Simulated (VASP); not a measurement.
# Ca (I4/mmm) in VASP: further runs, part 2 of 2

VASP 6.6.1.

### Step 3. Single point, PBEsol

This run uses another cell than the first one, of 40.32 Å³/atom.

INCAR reads:

```
SYSTEM = Ca
PREC = Accurate
ENCUT = 520
EDIFF = 1E-7
ISMEAR = 0
SIGMA = 0.1
LREAL = .False.
LASPH = .True.
NELM = 80
ALGO = Fast
ISIF = 2
LWAVE = .False.
LCHARG = .False.
GGA = PS
NBANDS = 17
```

KPOINTS reads:

```
Automatic mesh
0
Gamma
  10 10 10
  0 0 0
```

POSCAR reads:

```
Ca
1.0
    4.3275204680      0.0000000000      0.0000000000
    0.0000000000      4.3275204680      0.0000000000
    0.0000000000      0.0000000000      4.3060892832
Ca
2
Direct
    0.0000000000      0.0000000000      0.5000000000
    0.5000000000      0.5000000000      0.0000000000
```

Potentials or basis: VASP PAW PBE potentials, release 64 (Ca_sv).

Started as:

```
$ cat potpaw_PBE.64/Ca_sv/POTCAR > POTCAR
$ mpirun -np 1 vasp_std > vasp.out
```

OUTCAR:

```text
SYSTEM = Ca
   PREC = Accurate
   ENCUT = 520
   EDIFF = 1E-7
   ISMEAR = 0
   LREAL = .False.
   LASPH = .True.
   NELM = 80
   ISIF = 2
   GGA = PS

 ion  position               nearest neighbor table
   1  0.000  0.000  0.500-
   2  0.500  0.500  0.000-

  LATTYP: Found a simple tetragonal cell.
 ALAT       =     4.3275204680
 C/A-ratio  =     0.9950476988

  Lattice vectors:

 A1 = (   4.3275204680,   0.0000000000,   0.0000000000)
[... 686 lines left out ...]

------------------------ aborting loop because EDIFF is reached ----------------------------------------

  FORCE on cell =-STRESS in cart. coord.  units (eV):
  Direction    XX          YY          ZZ          XY          YZ          ZX
  --------------------------------------------------------------------------------------
  -------------------------------------------------------------------------------------
  Total        0.0251579      0.0251579      0.0133851      0.0000000     -0.0000000     -0.0000000
  in kB        0.4998315      0.4998315      0.2659322      0.0000000     -0.0000000     -0.0000000
  external PRESSURE =       0.4218651 kB  Pullay stress =       0.0000000 kB

 VOLUME and BASIS-vectors are now :
 -----------------------------------------------------------------------------
  energy-cutoff  :      520.00
  volume of cell :       80.64
      direct lattice vectors                 reciprocal lattice vectors
     4.327520468  0.000000000  0.000000000     0.231079207  0.000000000  0.000000000
     0.000000000  4.327520468  0.000000000     0.000000000  0.231079207  0.000000000
     0.000000000  0.000000000  4.306089283     0.000000000  0.000000000  0.232229277

 POSITION                                       TOTAL-FORCE (eV/Angst)
 -----------------------------------------------------------------------------------
      0.00000      0.00000      2.15304         0.000000     -0.000000     -0.000000
      2.16376      2.16376      0.00000        -0.000000      0.000000      0.000000
 -----------------------------------------------------------------------------------
    total drift:                                0.000000     -0.000000     -0.000000

  FREE ENERGIE OF THE ION-ELECTRON SYSTEM (eV)
  ---------------------------------------------------
  free  energy   TOTEN  =        -4.2428767272 eV

  energy  without entropy=       -4.2254520231  energy(sigma->0) =       -4.23416438
```

It took 79 s on 1 thread of Intel Xeon 6975P-C (Granite Rapids), shared host; peak memory 0.27 GiB.

What came out:

```
Free energy            : -4.2429 eV
Pressure               : 0.0 GPa
Band gap on the k mesh : zero (bands 10 and 11 overlap by 0.37 eV)
```

Caveat: the PAW data sets were made with another functional, which shifts forces and pressure a little.

### Step 4. Single point, PBEsol (biaxial strain in the a-b plane: +2.0 %)

INCAR reads:

```
SYSTEM = Ca
PREC = Accurate
ENCUT = 520
EDIFF = 1E-7
ISMEAR = 0
SIGMA = 0.1
LREAL = .FALSE.
LASPH = .TRUE.
NELM = 80
ALGO = Fast
ISIF = 2
LWAVE = .FALSE.
LCHARG = .FALSE.
GGA = PS
NBANDS = 17
```

KPOINTS reads:

```
regular mesh
0
G
  10 10 10
  0 0 0
```

POSCAR reads:

```
Ca
1.0
    4.4140708773      0.0000000000      0.0000000000
    0.0000000000      4.4140708773      0.0000000000
    0.0000000000      0.0000000000      4.2544162118
Ca
2
Direct
    0.0000000000      0.0000000000      0.5000000000
    0.5000000000      0.5000000000      0.0000000000
```

Started as:

```
$ cat potpaw_PBE.64/Ca_sv/POTCAR > POTCAR
$ mpirun -np 1 vasp_std > vasp.out
```

Wall time 84 s (1 thread of Intel Xeon 6975P-C (Granite Rapids), shared host); peak memory 0.29 GiB.

Results (log left out):

```
Free energy            : -4.2415 eV
Pressure               : -0.4 GPa
Band gap on the k mesh : zero (bands 10 and 11 overlap by 0.41 eV)
```

Stress tensor (GPa, compression positive):
```
-0.38  0.00  0.00
 0.00 -0.38  0.00
 0.00  0.00 -0.46
```

Levels at points of the mesh, in eV from the Fermi level:
```tsv
k point	band 6	band 7	band 8	band 9	band 10	band 11	band 12	band 13	band 14	band 15
(0.00, 0.00, 0.00)	-22.84	-22.83	-22.83	-4.12	-0.02	0.05	2.19	2.36	2.36	3.27
(0.50, 0.00, 0.00)	-22.89	-22.89	-22.89	-2.09	-2.09	1.40	1.40	2.10	2.10	2.31
(0.50, 0.50, 0.00)	-22.89	-22.83	-22.83	-0.99	-0.99	-0.09	-0.09	1.46	1.46	3.15
(0.00, 0.00, 0.50)	-22.89	-22.89	-22.89	-1.95	-1.95	1.46	1.46	2.08	2.08	2.08
(0.50, 0.00, 0.50)	-22.89	-22.84	-22.84	-0.91	-0.91	0.03	0.03	1.25	1.25	3.33
(0.50, 0.50, 0.50)	-22.91	-22.91	-22.91	0.32	0.32	0.32	0.32	0.36	0.36	3.62
```

Caveat: the cell differs from its parent crystal (biaxial strain in the a-b plane: +2.0 %); the PAW data sets were made with another functional, which shifts forces and pressure a little.

### Step 5. Overview

| cell | further INCAR settings | gap on the mesh (eV) | pressure (GPa) |
| --- | --- | --- | --- |
| a = 4.241, b = 4.241, c = 4.358 Å, 2 atoms | ALGO = Fast; EDIFF = 1e-06; NBANDS = 17 | none | 0.5 |
| a = 4.328, b = 4.328, c = 4.306 Å, 2 atoms | ALGO = Fast; EDIFF = 1e-07; NBANDS = 17 | none | 0.0 |
| a = 4.414, b = 4.414, c = 4.254 Å, 2 atoms | ALGO = Fast; EDIFF = 1e-07; NBANDS = 17 | none | -0.4 |

Alike in all rows: task single point; level PBEsol; potentials or basis VASP PAW PBE potentials, release 64 (Ca_sv); no spin polarisation; k mesh 10 × 10 × 10; cutoff (eV) 520; smearing gaussian 0.1 eV.

Caveats: the PAW data sets were made with another functional, which shifts forces and pressure a little.

Absolute energies hang on the potentials; compare differences alone.
